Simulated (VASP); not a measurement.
# Na3Cu in VASP: single point with PBEsol

Aim: the single point of Na3Cu with PBEsol.

Everything below comes from runs of VASP 6.6.1. Logs are shortened: lines on timing, memory, paths and dates and some standing lists are left out, and cuts for length are marked.

### 1 The cell of the first run

The cell holds a slab with vacuum, 4 atoms: a = 3.609 Å, b = 3.609 Å, c = 24.894 Å, α = 90.00°, β = 90.00°, γ = 109.47°.

### 2 Single point, PBEsol

File INCAR:

```
SYSTEM = Na3Cu
PREC     = Accurate       ! precision mode
ENCUT    = 520            ! plane-wave cutoff, eV
EDIFF    = 1E-6           ! SCF threshold, eV
ISMEAR   = 0              ! smearing method
SIGMA    = 0.1            ! smearing width, eV
LREAL    = .False.        ! projectors in reciprocal space
LASPH    = .True.         ! aspherical terms in the spheres
NELM     = 120            ! most SCF steps
ALGO     = Normal         ! electronic algorithm
ISIF     = 2              ! what is computed and relaxed
LWAVE    = .False.        ! write WAVECAR
LCHARG   = .False.        ! write CHGCAR
LDIPOL   = .True.       
IDIPOL   = 3            
DIPOL    = 0.5 0.5 0.504
GGA      = PS             ! functional
NBANDS   = 24             ! bands
GGA_COMPAT= .False.      
NELMDL   = -8
```

File KPOINTS:

```
Automatic mesh
0
Gamma
  9 9 1
  0 0 0
```

File POSCAR:

```
Na3Cu
1.0
    3.6090446020      0.0000000000      0.0000000000
   -1.2030148673      3.4026398823      0.0000000000
    0.0000000000      0.0000000000     24.8935451559
Na Cu
3 1
Direct
    0.5000000000      0.5000000000      0.3414539772
    0.0131529078     -0.0131529078      0.4545157766
    0.5101764669      0.4898235331      0.5753981658
    0.0945321213      0.9054678787      0.6440300703
```

Potentials or basis: VASP PAW PBE potentials, release 64 (Na_pv, Cu).

The run is started by

```console
cat potpaw_PBE.64/Na_pv/POTCAR potpaw_PBE.64/Cu/POTCAR > POTCAR
mpirun -np 1 vasp_std > vasp.out
```

OUTCAR:

```text
SYSTEM = Na3Cu
   PREC = Accurate
   ENCUT = 520
   EDIFF = 1E-6
   ISMEAR = 0
   LREAL = .False.
   LASPH = .True.
   NELM = 120
   ISIF = 2
   GGA = PS
   NELMDL = -8

 ion  position               nearest neighbor table
   1  0.500  0.500  0.341-
   2  0.013  0.987  0.455-
   3  0.510  0.490  0.575-   4 2.74   4 2.74
   4  0.095  0.905  0.644-   3 2.74   3 2.74

  LATTYP: Found a base centered orthorhombic cell.
 ALAT       =     4.1673657450
 B/A-ratio  =     1.4142135624
 C/A-ratio  =     5.9734486193

  Lattice vectors:

 A1 = (   3.6090446020,   0.0000000000,   0.0000000000)
 A2 = (  -1.2030148673,   3.4026398823,   0.0000000000)
 A3 = (   0.0000000000,   0.0000000000,  24.8935451559)

Analysis of symmetry for initial positions (statically):
=====================================================================
 Subroutine PRICEL returns:
 Original cell was already a primitive cell.

 Routine SETGRP: Setting up the symmetry group for a
 base centered orthorhombic supercell.

 Subroutine GETGRP returns: Found  2 space group operations
 (whereof  2 operations were pure point group operations)
 out of a pool of  8 trial point group operations.

The static configuration has the point symmetry C_1h.

Analysis of symmetry for dynamics (positions and initial velocities):
=====================================================================
 Subroutine PRICEL returns:
 Original cell was already a primitive cell.

 Routine SETGRP: Setting up the symmetry group for a
 base centered orthorhombic supercell.

 Subroutine GETGRP returns: Found  2 space group operations
 (whereof  2 operations were pure point group operations)
 out of a pool of  8 trial point group operations.

The dynamic configuration has the point symmetry C_1h.

 Subroutine INISYM returns: Found  2 space group operations
 (whereof  2 operations are pure point group operations),
 and found     1 'primitive' translations

----------------------------------------------------------------------------------------

                                     Primitive cell

  volume of cell :     305.6997

  direct lattice vectors                    reciprocal lattice vectors
     3.609044602  0.000000000  0.000000000     0.277081641  0.097963154  0.000000000
    -1.203014867  3.402639882  0.000000000     0.000000000  0.293889461  0.000000000
     0.000000000  0.000000000 24.893545156     0.000000000  0.000000000  0.040171056

  length of vectors
     3.609044602  3.609044602 24.893545156     0.293889461  0.293889461  0.040171056

  position of ions in fractional coordinates (direct lattice)
     0.500000000  0.500000000  0.341453977
     0.013152908  0.986847092  0.454515777
     0.510176467  0.489823533  0.575398166
     0.094532121  0.905467879  0.644030070

  ion indices of the primitive-cell ions
   primitive index   ion index
                 1           1
                 2           2
                 3           3
                 4           4

----------------------------------------------------------------------------------------

 KPOINTS: Automatic mesh

Automatic generation of k-mesh.
 Grid dimensions read from file:
 generate k-points for:    9    9    1

 Generating k-lattice:

  Cartesian coordinates                     Fractional coordinates (reciprocal lattice)
     0.030786849  0.010884795  0.000000000     0.111111111  0.000000000  0.000000000
     0.000000000  0.032654385  0.000000000     0.000000000  0.111111111  0.000000000
     0.000000000  0.000000000  0.040171056     0.000000000  0.000000000  1.000000000

  Length of vectors
     0.032654385  0.032654385  0.040171056

  Shift w.r.t. Gamma in fractional coordinates (k-lattice)
     0.000000000  0.000000000  0.000000000

 Subroutine IBZKPT returns following result:
 ===========================================

 Found     25 irreducible k-points:

 Following reciprocal coordinates:
            Coordinates               Weight
  0.000000  0.000000  0.000000      1.000000
  0.111111  0.000000  0.000000      4.000000
  0.222222  0.000000  0.000000      4.000000
  0.333333  0.000000  0.000000      4.000000
  0.444444  0.000000  0.000000      4.000000
  0.111111  0.111111  0.000000      2.000000
[... 16 lines left out ...]
 -0.333333  0.333333  0.000000      2.000000
  0.444444  0.444444  0.000000      2.000000
   k-points           NKPTS =     25   k-points in BZ     NKDIM =     25   number of bands    NBANDS=     24
   number of dos      NEDOS =    301   number of ions     NIONS =      4
   total plane-waves  NPLWV = 150528
   dimension x,y,z NGX =    28 NGY =   28 NGZ =  192
   dimension x,y,z NGXF=    56 NGYF=   56 NGZF=  384
   ions per type =               3   1
   NGX,Y,Z   is equivalent  to a cutoff of  12.90, 12.90, 12.82 a.u.
   NGXF,Y,Z  is equivalent  to a cutoff of  25.80, 25.80, 25.64 a.u.
 SYSTEM =  Na3Cu
   PREC   = accura    normal or accurate (medium, high low for compatibility)
   ISTART =      0    job   : 0-new  1-cont  2-samecut
   ICHARG =      2    charge: 1-file 2-atom 10-const
   ISPIN  =      1    spin polarized calculation?
   LNONCOLLINEAR =      F non collinear calculations
   LSORBIT =      F    spin-orbit coupling
   LASPH  =      T    aspherical Exc in radial PAW
   ENCUT  =  520.0 eV  38.22 Ry    6.18 a.u.   6.71  6.71 46.29*2*pi/ulx,y,z
   NELM   =    120;   NELMIN=  2; NELMDL= -8     # of ELM steps
   EDIFF  = 0.1E-05   stopping-criterion for ELM
   LREAL  =      F    real-space projection
   EDIFFG = 0.1E-04   stopping-criterion for IOM
   NSW    =      0    number of steps for IOM
   IBRION =     -1    ionic relax: 0-MD 1-quasi-New 2-CG
   NFREE  =      0    steps in history (QN), initial steepest desc. (CG)
   ISIF   =      2    stress and relaxation
   ISYM   =      2    0-nonsym 1-usesym 2-fastsym
   POTIM  = 0.5000    time-step for ionic-motion
   TEBEG  =    0.0;   TEEND  =   0.0 temperature during run
   PSTRESS=    0.0 pullay stress
   NELECT =      32.0000    total number of electrons
   NUPDOWN=      -1.0000    fix difference up-down
   EMIN   =  10.00;   EMAX   =-10.00  energy-range for DOS
   EFERMI =   0.00;   METHOD = LEGACY
   ISMEAR =     0;   SIGMA  =   0.10  broadening in eV -4-tet -1-fermi 0-gaus
   EFERMI_NEDOS =   21; number of points for ismear=-14 and -15
   IALGO  =     38    algorithm
   IMIX   =      4    mixing-type and parameters
     AMIX     =   0.40;   BMIX     =  1.00
     AMIX_MAG =   1.60;   BMIX_MAG =  1.00
  volume/ion in A,a.u.               =      76.42       515.74
  Fermi-wavevector in a.u.,A,eV,Ry     =   0.771542  1.458004  8.099246  0.595278
  Thomas-Fermi vector in A             =   1.872983
   LORBIT       =      0    0 simple, 1 ext, 2 COOP (PROOUT), +10 PAW based schemes
   GGA     = PS    functional components
   LHFCALC =     F    Hartree Fock is set to
   AEXX    =    0.0000 exact exchange contribution
   IVDW    =     0    specifies the selected vdW correction
   LEPSILON=     F    determine dielectric tensor
   LRPA    =     F    only Hartree local field effects (RPA)
 non-spin polarized calculation
 Gauss-broadening in eV      SIGMA  =   0.10
  energy-cutoff  :      520.00
  volume of cell :      305.70
 maximum number of plane-waves:      8256
   NGX = 13   NGY = 13   NGZ = 93

 number of electron      32.0000004 magnetization

 dipolmoment           0.000000      0.000000      0.103255 electrons x Angstroem

 Free energy of the ion-electron system (eV)
  ---------------------------------------------------
  ext. energy  EPLUGINS =         0.00000000
  ---------------------------------------------------
  free energy    TOTEN  =        -6.24931602 eV

  energy without entropy =       -6.23690051  energy(sigma->0) =       -6.24310826

 E-fermi :  -1.8180     XC(G=0):  -3.4811

 val. band max:       -1.8299197985   @ k =  -0.4444   0.4444   0.0000
 cond. band min:      -1.7872946810   @ k =   0.3333   0.3333   0.0000
 fundamental gap:      0.0426251175
 Fermi energy:        -1.8180362999

 k-point     1 :       0.0000    0.0000    0.0000
  band No.  band energies     occupation
      1     -26.7891      2.00000
      2     -26.7540      2.00000
      3     -26.7505      2.00000
      4     -26.5771      2.00000
      5     -26.5603      2.00000
      6     -26.5527      2.00000
[... 16 lines left out ...]
     23       2.8679      0.00000
     24       4.5874      0.00000

 k-point     2 :       0.1111    0.0000    0.0000
  band No.  band energies     occupation
      1     -26.7887      2.00000
      2     -26.7563      2.00000
      3     -26.7517      2.00000
      4     -26.5767      2.00000
      5     -26.5622      2.00000
      6     -26.5543      2.00000
[... 16 lines left out ...]
     23       3.0172      0.00000
     24       4.7135      0.00000

 k-point     3 :       0.2222    0.0000    0.0000
  band No.  band energies     occupation
      1     -26.7877      2.00000
      2     -26.7642      2.00000
      3     -26.7525      2.00000
      4     -26.5758      2.00000
      5     -26.5691      2.00000
      6     -26.5560      2.00000
[... 16 lines left out ...]
     23       3.1423      0.00000
     24       3.4103      0.00000
[... 514 lines left out ...]
 k-point    23 :      -0.3333    0.3333    0.0000
  band No.  band energies     occupation
      1     -26.7849      2.00000
      2     -26.7759      2.00000
      3     -26.7646      2.00000
      4     -26.5783      2.00000
      5     -26.5730      2.00000
      6     -26.5710      2.00000
[... 16 lines left out ...]
     23       3.4079      0.00000
     24       3.5667      0.00000

 k-point    24 :       0.4444    0.4444    0.0000
  band No.  band energies     occupation
      1     -26.7836      2.00000
      2     -26.7831      2.00000
      3     -26.7684      2.00000
      4     -26.5856      2.00000
      5     -26.5748      2.00000
      6     -26.5719      2.00000
[... 16 lines left out ...]
     23       2.5358      0.00000
     24       2.8550      0.00000

 [... further k-points ...]

------------------------ aborting loop because EDIFF is reached ----------------------------------------

 vacuum level on the upper side and lower side of the slab       (xc-potential included)         0.644        -0.770

  FORCE on cell =-STRESS in cart. coord.  units (eV):
  Direction    XX          YY          ZZ          XY          YZ          ZX
  --------------------------------------------------------------------------------------
  -------------------------------------------------------------------------------------
  Total       -1.0723062     -0.6184756      0.0267890      0.6418134      0.0098802     -0.0139727
  in kB       -5.6199752     -3.2414413      0.1404017      3.3637549      0.0517823     -0.0732312
  external PRESSURE =      -2.9070049 kB  Pullay stress =       0.0000000 kB

 VOLUME and BASIS-vectors are now :
 -----------------------------------------------------------------------------
  energy-cutoff  :      520.00
  volume of cell :      305.70
      direct lattice vectors                 reciprocal lattice vectors
     3.609044602  0.000000000  0.000000000     0.277081641  0.097963154  0.000000000
    -1.203014867  3.402639882  0.000000000     0.000000000  0.293889461  0.000000000
     0.000000000  0.000000000 24.893545156     0.000000000  0.000000000  0.040171056

 POSITION                                       TOTAL-FORCE (eV/Angst)
 -----------------------------------------------------------------------------------
      1.20301      1.70132      8.50000         0.001068     -0.000755     -0.004598
     -1.13972      3.35789     11.31451         0.002401     -0.001697      0.001289
      1.25198      1.66669     14.32370        -0.002832      0.002002     -0.006612
     -0.74812      3.08098     16.03219        -0.000636      0.000450      0.009922
 -----------------------------------------------------------------------------------
    total drift:                                0.001180     -0.000834      0.000848

  FREE ENERGIE OF THE ION-ELECTRON SYSTEM (eV)
  ---------------------------------------------------
  free  energy   TOTEN  =        -6.2493160200 eV

  energy  without entropy=       -6.2369005057  energy(sigma->0) =       -6.24310826

 vacuum level on the upper side and lower side of the slab         2.473         0.952
```

Run time: 9.4 min. Hardware: 1 thread of Intel Xeon 8259CL, shared host; peak memory 0.48 GiB.

What came out:

- Free energy: -6.2493 eV
- Largest force: 0.010 eV/Å
- Band gap on the k mesh: zero (bands 16 and 17 overlap by 2.34 eV)

Forces in eV/Å, atoms in the order of the input:
```
Na   0.001 -0.001 -0.005
Na   0.002 -0.002  0.001
Na  -0.003  0.002 -0.007
Cu  -0.001  0.000  0.010
```

Caveat: the PAW data sets were made with another functional, which shifts forces and pressure a little.
